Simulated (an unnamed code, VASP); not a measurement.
Al: VASP beside the unnamed code

```xyz
9
Lattice="2.8543 0.0000 0.0000 -1.4272 2.4719 0.0000 0.0000 0.0000 33.7664" Properties=species:S:1:pos:R:3 pbc="T T T"
Al    0.0000    1.6479    7.4918
Al    0.0000    0.0000    9.8634
Al    1.4272    0.8240   12.2001
Al    0.0000    0.0000   14.5625
Al    0.0000    1.6479   16.8832
Al    0.0000    0.0000   19.2038
Al    1.4272    0.8240   21.5662
Al    0.0000    0.0000   23.9030
Al    0.0000    1.6479   26.2746
```

Alike in both runs: functional PBE; k mesh 12 × 12 × 1; occupations gaussian, width 0.1 eV; no spin polarisation.

The unnamed code relaxed the structure, and its values are those at the end. VASP's run is a single point on that final structure, the one shown.

|  | VASP | unnamed code |
| --- | --- | --- |
| version | VASP 6.6.1 | unnamed code |
| potentials or method | VASP PAW PBE potentials, release 64 (Al) | scalar-relativistic, plane waves, PAW |
| plane-wave cutoff (eV) | 520 | 420 |
| valence electrons in the cell | 27 | 27 |

```tsv
	VASP	unnamed code	unnamed code less VASP
gap on the k mesh at the Fermi level (eV)	none	none	-
rms of the force components (eV/Å)	0.007	0.007	-0.0001
work function, face that differs most (eV)	4.08	4.07	-0.001
```

A gap of «none» marks a metal or a gap that the smearing closes. With one functional, cell and mesh, what is left measures potentials, basis and numerics.

Run times:

- unnamed code: 58 s of wall time on 1 thread of an Intel Xeon at 2.5 GHz (Skylake/Cascade Lake), started by `dft run input.yaml --threads 1 --pin off --max-ram 2560MiB --backend cpu --events-out ev --progress --plain --runs-dir out`.

Each run was timed once on a host shared with other jobs, which can slow it. The unnamed code's time covers its whole relaxation, of 2 steps. The unnamed code was a development build. These times show the scale of the cost.
